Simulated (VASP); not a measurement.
## BaTiO3: single point with PBE

BaTiO3:

```
Ba Ti O
1.0
     4.01925    0.00000    0.00000
     0.00000    4.01925    0.00000
     0.00000    0.00000    4.01925
Ba Ti O
1 1 3
Direct
  0.52199 0.47801 0.50000
  0.00000 0.00000 0.00000
  0.50000 0.00000 0.00000
  0.00000 0.50000 0.00000
  0.00000 0.00000 0.50000
```

This cell differs from its parent crystal: all Ba atoms moved +0.125 Å, as atom 1 along Cartesian [1 -1 0].

```json
{"Program": "VASP 6.6.1", "Task": "single point", "Functional": "PBE", "Potentials or basis": "VASP PAW PBE potentials, release 64 (Ba_sv, Ti_sv, O_h)", "Cutoff": "1340 eV", "k mesh": "8 × 8 × 8", "Occupations": "gaussian, width 0.05 eV", "Spin": "no spin polarisation"}
```

```yaml
Pressure: 2.0 GPa
Largest_force: 0.807 eV/Å
Band_gap_on_the_k_mesh: 1.72 eV (least direct gap 1.87 eV)
```

Forces on the atoms (eV/Å):
```
Ba  -0.571  0.571  0.000
Ti   0.296 -0.296  0.000
O    0.107 -0.079  0.000
O    0.079 -0.107  0.000
O    0.089 -0.089  0.000
```

Stress tensor (GPa, compression positive):
```
 1.99 -0.47  0.00
-0.47  1.99  0.00
 0.00  0.00  2.08
```

Levels at points of the mesh, in eV from the valence-band top:
| k point | band 17 | band 18 | band 19 | band 20 | band 21 | band 22 | band 23 | band 24 |
| --- | --- | --- | --- | --- | --- | --- | --- | --- |
| (0.00, 0.00, 0.00) | -1.07 | -0.16 | -0.15 | -0.15 | 1.72 | 1.73 | 1.73 | 3.82 |
| (0.50, 0.00, 0.00) | -1.81 | -1.69 | -0.71 | -0.71 | 1.87 | 3.42 | 3.43 | 3.83 |
| (0.00, 0.00, 0.50) | -1.77 | -1.65 | -0.71 | -0.70 | 1.88 | 3.42 | 3.43 | 3.83 |
| (0.50, 0.50, 0.00) | -1.73 | -0.89 | -0.86 | -0.07 | 3.43 | 3.43 | 3.85 | 4.66 |
| (0.00, 0.50, 0.50) | -1.72 | -0.87 | -0.86 | -0.09 | 3.43 | 3.43 | 3.84 | 4.66 |
| (0.50, 0.50, 0.50) | -2.38 | -0.02 | 0.00 | 0.00 | 4.08 | 4.08 | 4.08 | 6.69 |

It took 7.3 min on 1 thread of Intel(R) Xeon(R) Platinum 8488C (Sapphire Rapids), on a shared host, peak memory 0.89 GiB.

Caveat: the cell differs from its parent crystal (all Ba atoms moved +0.125 Å, as atom 1 along Cartesian [1 -1 0]); spin-orbit coupling is left out, which moves the levels of the heavy elements. A k mesh can miss the band edges.
